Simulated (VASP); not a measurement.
Here is a VASP 6.6.1 calculation.

INCAR

```
SYSTEM = SiHC
PREC = Accurate
ENCUT = 600
EDIFF = 1E-7
ISMEAR = 0
SIGMA = 0.1
LREAL = .False.
LASPH = .True.
NELM = 120
ALGO = Normal
ISIF = 3
LWAVE = .False.
LCHARG = .False.
GGA = PE
IBRION = 2
NSW = 90
EDIFFG = -0.04
GGA_COMPAT = .False.
NELMIN = 4
```

Contents of KPOINTS:

```
Automatic mesh
0
Gamma
  6 6 4
  0 0 0
```

POSCAR

```
SiHC
1.0
    3.1848395403      0.0000000000      0.0000000000
   -1.5924197702      2.7581519489      0.0000000000
    0.0000000000      0.0000000000      6.6901409753
Si H C
2 2 2
Direct
    0.0000000000      0.0000000000      0.0484493123
    0.0000000000      0.0000000000      0.5484493123
    0.6666666667      0.3333333333      0.8137501135
    0.3333333333      0.6666666667      0.3137501135
    0.6666666667      0.3333333333      0.9824405642
    0.3333333333      0.6666666667      0.4824405642
```

Potentials or basis: VASP PAW PBE potentials, release 64 (Si, H, C).

Launch:

```console
$ cat potpaw_PBE.64/Si/POTCAR potpaw_PBE.64/H/POTCAR potpaw_PBE.64/C/POTCAR > POTCAR
$ mpirun -np 1 vasp_std > vasp.out
```

(1) Predict the relaxed volume.

(2) Estimate the space group after relaxing (to 0.1 Å).

Results:

(1) 10.48 Å³/atom.

(2) P6_3mc (No. 186).

Caveat: the k points lie up to 0.39 Å⁻¹ apart in the final cell, too coarse for converged energies and pressures of a metal.

Cost: the PBE cell relaxation behind this (6 atoms in its input) took 10 min on one MPI rank of AMD EPYC 7R13. The host was shared with other jobs.
